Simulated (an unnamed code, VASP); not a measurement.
# Two plane-wave programs on Ga2O3

```xyz
10
Lattice="2.5287 1.4600 4.5410 -2.5287 1.4600 4.5410 0.0000 -2.9199 4.5410" Properties=species:S:1:pos:R:3 pbc="T T T"
Ga    0.0000    0.0000    4.6730
Ga    0.0000    0.0000    1.7885
Ga    0.0000    0.0000    8.9501
Ga    0.0000    0.0000   11.8346
O    -0.9954    1.4299    7.9478
O    -0.7406   -1.5771    7.9478
O     1.7361    0.1471    7.9478
O     0.9954   -1.4299    5.6753
O     0.7406    1.5771    5.6753
O    -1.7361   -0.1471    5.6753
```

Change from the starting cell: mode 4 (142.6 1/cm) frozen in, largest displacement +0.175 Å.

Alike in both runs: task single point; functional PBE; k mesh 6 × 6 × 6; occupations gaussian, width 0.05 eV; no spin polarisation.

```csv
,VASP,unnamed code
version,VASP 6.6.1,unnamed code
potentials or method,"VASP PAW PBE potentials, release 64 (Ga_d, O)","scalar-relativistic, plane waves, PAW"
plane-wave cutoff (eV),600,420
valence electrons in the cell,88,88
```

```tsv
	VASP	unnamed code	unnamed code less VASP
gap on the k mesh at the Fermi level (eV)	2.36	2.37	+0.009
least direct gap on the mesh (eV)	2.58	2.59	+0.009
pressure (GPa)	2.7	2.1	-0.64
traceless stress, the component that is largest in VASP (GPa)	0.24	0.36	+0.124
rms of the force components (eV/Å)	0.375	0.365	-0.0102
```

The functional is the same, so the differences come from potentials, cutoffs and numerics.

Time and hardware:

|  | VASP | unnamed code |
| --- | --- | --- |
| wall time | not given | 9.2 s |
| run on | 1 core | 2 threads |
| processor | virtual AMD Turin | Arm Neoverse V1 |
| launch command | `mpirun -np 1 vasp_std > vasp.out` | `dft run input.yaml --threads 2 --pin off --max-ram 5120MiB --backend cpu --events-out ev --progress --plain --runs-dir out` |

Each run was timed once on a shared host, so it is rough. A time includes anything else that the run computed. The unnamed code was a development build.
